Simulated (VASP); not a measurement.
# Be2Se3 (Pm-3m) in VASP: single point with PBE

Aim: the single point of Be2Se3 with PBE.

Everything below comes from runs of VASP 6.6.1. Logs are shortened: lines on timing, memory, paths and dates and some standing lists are left out, and cuts for length are marked.

## 1. The cell of the first run

The structure is cubic, space group Pm-3m (No. 221). Conventional cell: a = 4.539 Å, b = 4.539 Å, c = 4.539 Å, α = 90.00°, β = 90.00°, γ = 90.00°. Within 3.0 Å of Be (site symmetry m-3m) lie 6 Se at 2.27 Å. Within 4.2 Å of Be (site symmetry m-3m) lie 12 Se at 3.21 Å and 8 Be at 3.93 Å. Se (site symmetry 4/mmm) has 2 Be at 2.27 Å within 3.0 Å.

The cell was generated, and may not be a known phase.

## 2. Single point, PBE

INCAR reads:

```
SYSTEM = Be2Se3
ALGO = Normal
EDIFF = 1E-6
ENCUT = 600
GGA = PE
GGA_COMPAT = .False.
ISIF = 2
ISMEAR = 0
LASPH = .True.
LCHARG = .False.
LREAL = .False.
LWAVE = .False.
NBANDS = 19
NELM = 120
PREC = Accurate
SIGMA = 0.2
```

KPOINTS reads:

```
k-points
0
Gamma
  4 4 4
  0 0 0
```

POSCAR reads:

```
Be2Se3
1.0
    4.5386102847      0.0000000000      0.0000000000
    0.0000000000      4.5386102847      0.0000000000
    0.0000000000      0.0000000000      4.5386102847
Be Se
2 3
Direct
    0.5000000000      0.5000000000      0.5000000000
    0.0000000000      0.0000000000      0.0000000000
    0.0000000000      0.5000000000      0.5000000000
    0.5000000000      0.0000000000      0.5000000000
    0.5000000000      0.5000000000      0.0000000000
```

Potentials or basis: VASP PAW PBE potentials, release 64 (Be, Se).

Command:

```console
$ cat potpaw_PBE.64/Be/POTCAR potpaw_PBE.64/Se/POTCAR > POTCAR
$ mpirun -np 1 vasp_std > vasp.out
```

OUTCAR:

```text
SYSTEM = Be2Se3
   EDIFF = 1E-6
   ENCUT = 600
   GGA = PE
   ISIF = 2
   ISMEAR = 0
   LASPH = .True.
   LREAL = .False.
   NELM = 120
   PREC = Accurate

 ion  position               nearest neighbor table
   1  0.500  0.500  0.500-   3 2.27   4 2.27   5 2.27   5 2.27   4 2.27   3 2.27
   2  0.000  0.000  0.000-
   3  0.000  0.500  0.500-   1 2.27   1 2.27
   4  0.500  0.000  0.500-   1 2.27   1 2.27
   5  0.500  0.500  0.000-   1 2.27   1 2.27

  LATTYP: Found a simple cubic cell.
 ALAT       =     4.5386102847

  Lattice vectors:

 A1 = (   4.5386102847,   0.0000000000,   0.0000000000)
 A2 = (   0.0000000000,   4.5386102847,   0.0000000000)
 A3 = (   0.0000000000,   0.0000000000,   4.5386102847)

Analysis of symmetry for initial positions (statically):
=====================================================================
 Subroutine PRICEL returns:
 Original cell was already a primitive cell.

 Routine SETGRP: Setting up the symmetry group for a
 simple cubic supercell.

 Subroutine GETGRP returns: Found 48 space group operations
 (whereof 48 operations were pure point group operations)
 out of a pool of 48 trial point group operations.

The static configuration has the point symmetry O_h .

Analysis of symmetry for dynamics (positions and initial velocities):
=====================================================================
 Subroutine PRICEL returns:
 Original cell was already a primitive cell.

 Routine SETGRP: Setting up the symmetry group for a
 simple cubic supercell.

 Subroutine GETGRP returns: Found 48 space group operations
 (whereof 48 operations were pure point group operations)
 out of a pool of 48 trial point group operations.

The dynamic configuration has the point symmetry O_h .

 Subroutine INISYM returns: Found 48 space group operations
 (whereof 48 operations are pure point group operations),
 and found     1 'primitive' translations

----------------------------------------------------------------------------------------

                                     Primitive cell

  volume of cell :      93.4908

[... 73 lines left out ...]
   ISPIN  =      1    spin polarized calculation?
   LNONCOLLINEAR =      F non collinear calculations
   LSORBIT =      F    spin-orbit coupling
   LASPH  =      T    aspherical Exc in radial PAW
   ENCUT  =  600.0 eV  44.10 Ry    6.64 a.u.   9.06  9.06  9.06*2*pi/ulx,y,z
   NELM   =    120;   NELMIN=  2; NELMDL= -5     # of ELM steps
   EDIFF  = 0.1E-05   stopping-criterion for ELM
   LREAL  =      F    real-space projection
   EDIFFG = 0.1E-04   stopping-criterion for IOM
   NSW    =      0    number of steps for IOM
   IBRION =     -1    ionic relax: 0-MD 1-quasi-New 2-CG
   NFREE  =      0    steps in history (QN), initial steepest desc. (CG)
   ISIF   =      2    stress and relaxation
   ISYM   =      2    0-nonsym 1-usesym 2-fastsym
   POTIM  = 0.5000    time-step for ionic-motion
   TEBEG  =    0.0;   TEEND  =   0.0 temperature during run
   PSTRESS=    0.0 pullay stress
   NELECT =      22.0000    total number of electrons
   NUPDOWN=      -1.0000    fix difference up-down
   EMIN   =  10.00;   EMAX   =-10.00  energy-range for DOS
   EFERMI =   0.00;   METHOD = LEGACY
   ISMEAR =     0;   SIGMA  =   0.20  broadening in eV -4-tet -1-fermi 0-gaus
   EFERMI_NEDOS =   21; number of points for ismear=-14 and -15
   IALGO  =     38    algorithm
   IMIX   =      4    mixing-type and parameters
     AMIX     =   0.40;   BMIX     =  1.00
     AMIX_MAG =   1.60;   BMIX_MAG =  1.00
  volume/ion in A,a.u.               =      18.70       126.18
  Fermi-wavevector in a.u.,A,eV,Ry     =   1.010709  1.909963 13.898798  1.021533
  Thomas-Fermi vector in A             =   2.143715
   LORBIT       =      0    0 simple, 1 ext, 2 COOP (PROOUT), +10 PAW based schemes
   GGA     = PE    functional components
   LHFCALC =     F    Hartree Fock is set to
   AEXX    =    0.0000 exact exchange contribution
   IVDW    =     0    specifies the selected vdW correction
   LEPSILON=     F    determine dielectric tensor
   LRPA    =     F    only Hartree local field effects (RPA)
 non-spin polarized calculation
 Gauss-broadening in eV      SIGMA  =   0.20
  energy-cutoff  :      600.00
  volume of cell :       93.49
 maximum number of plane-waves:      3136
   NGX = 19   NGY = 19   NGZ = 19

 number of electron      21.9999993 magnetization

 Free energy of the ion-electron system (eV)
  ---------------------------------------------------
  ext. energy  EPLUGINS =         0.00000000
  ---------------------------------------------------
  free energy    TOTEN  =       -14.65192518 eV

  energy without entropy =      -14.52019042  energy(sigma->0) =      -14.58605780

 E-fermi :   4.1502     XC(G=0):  -9.6791

 val. band max:        4.1471999950   @ k =   0.5000   0.2500   0.2500
 cond. band min:       4.1589301870   @ k =   0.5000   0.2500   0.0000
 fundamental gap:      0.0117301920
 Fermi energy:         4.1501618012

 k-point     1 :       0.0000    0.0000    0.0000
  band No.  band energies     occupation
      1     -10.9082      2.00000
      2      -7.6647      2.00000
      3      -7.6647      2.00000
      4      -1.7257      2.00000
      5      -1.7257      2.00000
      6      -1.7257      2.00000
[... 197 lines left out ...]
      6      -0.8993      2.00000
[... 11 lines left out ...]
     18       9.2743      0.00000
     19       9.2743      0.00000

------------------------ aborting loop because EDIFF is reached ----------------------------------------

  FORCE on cell =-STRESS in cart. coord.  units (eV):
  Direction    XX          YY          ZZ          XY          YZ          ZX
  --------------------------------------------------------------------------------------
  -------------------------------------------------------------------------------------
  Total        0.4079605      0.4079605      0.4079605      0.0000000      0.0000000     -0.0000000
  in kB        6.9913333      6.9913333      6.9913333      0.0000000      0.0000000     -0.0000000
  external PRESSURE =       6.9913333 kB  Pullay stress =       0.0000000 kB

 VOLUME and BASIS-vectors are now :
 -----------------------------------------------------------------------------
  energy-cutoff  :      600.00
  volume of cell :       93.49
      direct lattice vectors                 reciprocal lattice vectors
     4.538610285  0.000000000  0.000000000     0.220331762  0.000000000  0.000000000
     0.000000000  4.538610285  0.000000000     0.000000000  0.220331762  0.000000000
     0.000000000  0.000000000  4.538610285     0.000000000  0.000000000  0.220331762

 POSITION                                       TOTAL-FORCE (eV/Angst)
 -----------------------------------------------------------------------------------
      2.26931      2.26931      2.26931         0.000000      0.000000      0.000000
      0.00000      0.00000      0.00000         0.000000      0.000000      0.000000
      0.00000      2.26931      2.26931         0.000000      0.000000      0.000000
      2.26931      0.00000      2.26931         0.000000      0.000000      0.000000
      2.26931      2.26931      0.00000         0.000000      0.000000      0.000000
 -----------------------------------------------------------------------------------
    total drift:                                0.000000      0.000000      0.000000

  FREE ENERGIE OF THE ION-ELECTRON SYSTEM (eV)
  ---------------------------------------------------
  free  energy   TOTEN  =       -14.6519251775 eV

  energy  without entropy=      -14.5201904223  energy(sigma->0) =      -14.58605780
```

stdout:

```text
POSCAR found type information on POSCAR BeSe
 POSCAR found :  2 types and       5 ions
 scaLAPACK will be used
 LDA part: xc-table for (Slater+PW92), standard interpolation
 POSCAR, INCAR and KPOINTS ok, starting setup
 FFT: planning ... GRIDC
 FFT: planning ... GRID_SOFT
 FFT: planning ... GRID
 WAVECAR not read
 entering main loop
```

Run time: 39 s. Hardware: 1 thread of Intel Xeon (Emerald Rapids), shared host; peak memory 0.21 GiB.

What came out:

```
Free energy            : -14.6519 eV
Pressure               : 0.7 GPa
Band gap on the k mesh : zero (bands 11 and 12 overlap by 1.83 eV)
```

Levels at points of the mesh, in eV from the Fermi level:
| k point | band 8 | band 9 | band 10 | band 11 | band 12 | band 13 | band 14 | band 15 |
| --- | --- | --- | --- | --- | --- | --- | --- | --- |
| (0.00, 0.00, 0.00) | -0.83 | -0.83 | -0.83 | -0.51 | -0.51 | -0.51 | 2.69 | 5.04 |
| (0.50, 0.00, 0.00) | -2.53 | -2.53 | -1.80 | -0.33 | -0.33 | 1.34 | 1.81 | 3.76 |
| (0.50, 0.50, 0.00) | -2.58 | -2.12 | -2.12 | 0.08 | 0.88 | 1.24 | 1.98 | 3.40 |
| (0.50, 0.50, 0.50) | -1.84 | 0.17 | 0.17 | 1.31 | 1.31 | 1.31 | 4.25 | 4.25 |
